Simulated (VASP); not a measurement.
# C (P6_3/mmc) in VASP: a series of runs, part 2 of 2

VASP 6.6.1. Earlier steps stand in the parts before.

## Step 3: Relaxation of cell and atoms, PBE

This run uses another cell than the first one, of 8.82 Å³/atom.

The input, INCAR:

```
SYSTEM = C
  PREC = Accurate
  ENCUT = 600
  EDIFF = 1E-7
  ISMEAR = -1
  SIGMA = 0.05
  LREAL = .FALSE.
  LASPH = .TRUE.
  NELM = 120
  ALGO = Normal
  ISIF = 3
  LWAVE = .FALSE.
  LCHARG = .FALSE.
  GGA = PE
  IBRION = 2
  NSW = 80
  EDIFFG = -0.01
  GGA_COMPAT = .FALSE.
  NELMIN = 4
```

The input, KPOINTS:

```
Automatic mesh
0
G
  8 8 3
  0 0 0
```

The input, POSCAR:

```
C
1.0
    2.4640014744      0.0000000000      0.0000000000
   -1.2320007372      2.1338878718      0.0000000000
    0.0000000000      0.0000000000      6.7110000000
C
4
Direct
    0.0000000000      0.0000000000      0.2500000000
    0.0000000000      0.0000000000      0.7500000000
    0.3333333333      0.6666666667      0.2500000000
    0.6666666667      0.3333333333      0.7500000000
```

Potentials or basis: VASP PAW PBE potentials, release 64 (C).

Launch:

```
cat potpaw_PBE.64/C/POTCAR > POTCAR
mpirun -np 1 vasp_std > vasp.out
```

OUTCAR:

```text
SYSTEM = C
   PREC = Accurate
   ENCUT = 600
   EDIFF = 1E-7
   ISMEAR = -1
   LREAL = .FALSE.
   LASPH = .TRUE.
   NELM = 120
   ISIF = 3
   GGA = PE
   IBRION = 2
   NSW = 80
   EDIFFG = -0.01
   NELMIN = 4

 ion  position               nearest neighbor table
   1  0.000  0.000  0.250-   3 1.42   3 1.42   3 1.42
   2  0.000  0.000  0.750-   4 1.42   4 1.42   4 1.42
   3  0.333  0.667  0.250-   1 1.42   1 1.42   1 1.42
   4  0.667  0.333  0.750-   2 1.42   2 1.42   2 1.42

  LATTYP: Found a hexagonal cell.
 ALAT       =     2.4640014744
 C/A-ratio  =     2.7236185001

  Lattice vectors:

 A1 = (   2.4640014744,   0.0000000000,   0.0000000000)
 A2 = (  -1.2320007372,   2.1338878718,   0.0000000000)
 A3 = (   0.0000000000,   0.0000000000,   6.7110000000)
[... 888 lines left out ...]
 k-point    20 :       0.3750    0.2500    0.3333
  band No.  band energies     occupation
      1      -9.2590      2.00000
      2      -9.2308      2.00000
      3      -8.3650      2.00000
      4      -8.3526      2.00000
      5      -5.6556      2.00000
      6      -5.6284      2.00000
      7       2.9178      2.00000
      8       3.1444      2.00000
      9       5.0007      0.00000
     10       5.0303      0.00000
     11      14.6514      0.00000
     12      14.6929      0.00000

[... ionic steps 4 to 8 ...]

--------------------------------------- Ionic step        9  -------------------------------------------

 number of electron      15.9999999 magnetization

------------------------ aborting loop because EDIFF is reached ----------------------------------------
[... 71 lines left out ...]
--------------------------------------- Ionic step       11  -------------------------------------------

 number of electron      16.0000000 magnetization

 Free energy of the ion-electron system (eV)
  ---------------------------------------------------
  ext. energy  EPLUGINS =         0.00000000
  ---------------------------------------------------
  free energy    TOTEN  =       -36.90200847 eV

  energy without entropy =      -36.90200847  energy(sigma->0) =      -36.90200847

 E-fermi :   3.3688     XC(G=0):  -9.2420

 val. band max:        2.4696613505   @ k =   0.3750   0.2500   0.0000
 cond. band min:       4.3248321543   @ k =   0.3750   0.2500   0.3333
 fundamental gap:      1.8551708038
 Fermi energy:         3.3687866764
[... 329 lines left out ...]
  FREE ENERGIE OF THE ION-ELECTRON SYSTEM (eV)
  ---------------------------------------------------
  free  energy   TOTEN  =       -36.9020084719 eV

  energy  without entropy=      -36.9020084686  energy(sigma->0) =      -36.90200847

 reached required accuracy - stopping structural energy minimisation
```

OSZICAR:

```text
N       E                     dE             d eps       ncg     rms          rms(c)
DAV:   1     0.596514047226E+02    0.59651E+02   -0.88454E+03   480   0.137E+03
DAV:   2    -0.348892530472E+02   -0.94541E+02   -0.86151E+02   648   0.247E+02
DAV:   3    -0.391671585721E+02   -0.42779E+01   -0.42384E+01   612   0.538E+01
[... 131 lines left out ...]
DAV:   6    -0.369020075994E+02   -0.34901E-05   -0.17772E-06   588   0.130E-02    0.138E-02
DAV:   7    -0.369020093808E+02   -0.17814E-05   -0.45280E-06   508   0.164E-02    0.532E-03
DAV:   8    -0.369020090392E+02    0.34159E-06   -0.62604E-08   416   0.251E-03    0.356E-03
DAV:   9    -0.369020084991E+02    0.54008E-06   -0.11920E-07   340   0.294E-03    0.520E-05
DAV:  10    -0.369020084719E+02    0.27254E-07   -0.94492E-09   276   0.105E-03
  11 F= -.36902008E+02 E0= -.36902008E+02  d E =-.933295E-03
```

Run time: 85 s. Hardware: 1 thread of Intel Xeon 8481C, shared host; peak memory 0.15 GiB.

Results:

| Item | Value |
| --- | --- |
| Free energy | -36.9020 eV |
| Relaxed volume | 10.36 Å³/atom |
| Relaxed cell | a = 2.467 Å, b = 2.467 Å, c = 7.862 Å, α = 90.00°, β = 90.00°, γ = 120.00° |
| Space group after relaxing (to 0.1 Å) | P6_3/mmc (No. 194) |
| Energy gained by relaxing | 11.3 meV/atom |
| Ionic steps | 11 |
| Pressure after relaxing | 0.0 GPa |

Stress tensor (GPa, compression positive):
```
-0.09  0.00  0.00
 0.00 -0.09  0.00
 0.00  0.00  0.04
```

Step by step:
```
step  energy change (eV)  largest force (eV/Å)  pressure (GPa)  volume (Å³)
   1              0.0000                0.0000            1.75        35.29
   2             -0.0043                0.0000           -0.70        35.78
   3             -0.0046                0.0000           -1.61        35.97
   4             -0.0064                0.0000           -1.57        36.07
   5             -0.0112                0.0000           -1.42        36.34
   6             -0.0196                0.0000           -1.11        36.89
   7             -0.0318                0.0000           -0.47        37.99
   8             -0.0433                0.0000            0.80        40.18
   9             -0.0442                0.0000            1.23        40.98
  10             -0.0424                0.0000           -2.14        42.25
  11             -0.0451                0.0000           -0.05        41.45
```

Final structure:
```
C
1.0
     2.46739    0.00000    0.00000
    -1.23370    2.13682    0.00000
     0.00000    0.00000    7.86157
C
4
Cartesian
  0.0000 0.0000 1.9654
  0.0000 0.0000 5.8962
  0.0000 1.4246 1.9654
  1.2337 0.7123 5.8962
```

Caveat: the volume moved by over 15 % at a fixed basis, so the end points are rough; this functional lacks dispersion, which binds layers or chains, so the pressure and a relaxed spacing across them are unreliable. Zero-point motion and thermal expansion aren't in these numbers.

## Step 4: Single point, PBE

The input, INCAR:

```
  PREC = Accurate
  ENCUT = 600
  EDIFF = 1E-6
  ISMEAR = -1
  SIGMA = 0.6
  LREAL = F
  LASPH = T
  NELM = 120
  ALGO = Normal
  ISIF = 2
  LWAVE = F
  LCHARG = F
  GGA = PE
  NBANDS = 16
  GGA_COMPAT = F
```

The input, KPOINTS:

```
Automatic mesh
0
Gamma
  15 15 4
```

The input, POSCAR:

```
C
1.0
    2.4665665061      0.0000000000      0.0000000000
   -1.2332832531      2.1361092544      0.0000000000
    0.0000000000      0.0000000000      8.5267424969
C
4
Direct
    1.0000000000      1.0000000000      0.2500000000
    0.0000000000      0.0000000000      0.7500000000
    0.3333333333      0.6666666667      0.2500000000
    0.6666666667      0.3333333333      0.7500000000
```

Launch:

```
cat potpaw_PBE.64/C/POTCAR > POTCAR
mpirun -np 1 vasp_std > vasp.out
```

Run time: 51 s. Hardware: 1 thread of Intel Xeon 8481C, shared host; peak memory 0.19 GiB.

The run converged. Its results:

* Free energy: -37.0293 eV
* Pressure: 0.6 GPa
* Band gap on the k mesh: zero (filled and empty bands touch)

Stress tensor (GPa, compression positive):
```
 1.06  0.00  0.00
 0.00  1.06  0.00
 0.00  0.00 -0.20
```

Levels at points of the mesh, in eV from the Fermi level:
```csv
k point,band 6,band 7,band 8,band 9,band 10,band 11
"(0.00, 0.00, 0.00)",-2.97,-2.97,-2.97,3.16,6.47,8.37
"(0.00, 0.00, 0.50)",-2.97,-2.97,-2.97,4.42,4.42,8.37
```

Caveat: so wide a smearing shifts energies and pressures; this functional lacks dispersion, which binds layers or chains, so the pressure and a relaxed spacing across them are unreliable.

## Step 5: Single point, PBE

The input, INCAR:

```
ALGO = Normal ; EDIFF = 1E-6
ENCUT = 600 ; GGA = PE
GGA_COMPAT = False ; ISIF = 2
ISMEAR = -1 ; LASPH = True
LCHARG = True ; LELF = True
LREAL = False ; LVHAR = True
LWAVE = False ; NBANDS = 16
NELM = 120 ; PREC = Accurate
SIGMA = 0.03
```

The input, KPOINTS:

```
k-points
0
Gamma
  15 15 4
```

POSCAR is that of step 4.

Launch:

```
cat potpaw_PBE.64/C/POTCAR > POTCAR
mpirun -np 1 vasp_std > vasp.out
```

Wall time 47 s (1 thread of Intel Xeon 8481C, shared host); peak memory 0.19 GiB.

The run converged. Its results:

```
Free energy            : -36.9112 eV
Pressure               : 0.0 GPa
Band gap on the k mesh : zero (filled and empty bands touch)
```

Stress tensor (GPa, compression positive):
```
 0.14  0.00  0.00
 0.00  0.14  0.00
 0.00  0.00 -0.23
```

Levels at points of the mesh, in eV from the Fermi level:
```
           k point  band 5  band 6  band 7  band 8  band 9  band 10  band 11  band 12
(0.00, 0.00, 0.00)   -3.04   -3.04   -3.04   -3.04    3.09     6.40     8.30     8.30
(0.00, 0.00, 0.50)   -3.04   -3.04   -3.04   -3.04    4.35     4.35     8.30     8.30
```

Caveat: this functional lacks dispersion, which binds layers or chains, so the pressure and a relaxed spacing across them are unreliable.

## Step 6: Summary

```tsv
task	cell	k mesh	smearing	gap on the mesh (eV)	pressure (GPa)
single point	a = 2.467, b = 2.467, c = 8.527 Å, angles 90.0, 90.0, 120.0°, 4 atoms	15 × 15 × 4	fermi-dirac 0.01 eV	none	0.0
relaxation of cell and atoms	relaxed from a = 2.464, b = 2.464, c = 6.711 Å, angles 90.0, 90.0, 120.0°, 4 atoms	8 × 8 × 3	fermi-dirac 0.05 eV	-	0.0
single point	a = 2.467, b = 2.467, c = 8.527 Å, angles 90.0, 90.0, 120.0°, 4 atoms	15 × 15 × 4	fermi-dirac 0.6 eV	none	0.6
single point	a = 2.467, b = 2.467, c = 8.527 Å, angles 90.0, 90.0, 120.0°, 4 atoms	15 × 15 × 4	fermi-dirac 0.03 eV	none	0.0
```

Alike in all rows: level PBE; potentials or basis VASP PAW PBE potentials, release 64 (C); no spin polarisation; cutoff (eV) 600.

Caveats: this functional lacks dispersion, which binds layers or chains, so the pressure and a relaxed spacing across them are unreliable; the volume moved by over 15 % at a fixed basis, so the end points are rough (at least some runs); so wide a smearing shifts energies and pressures (at least some runs).

Total energies depend on the potentials used, so only differences within one code and one set of settings carry meaning.

The gap in the log of VASP goes by the Fermi energy; the results here count the filled bands.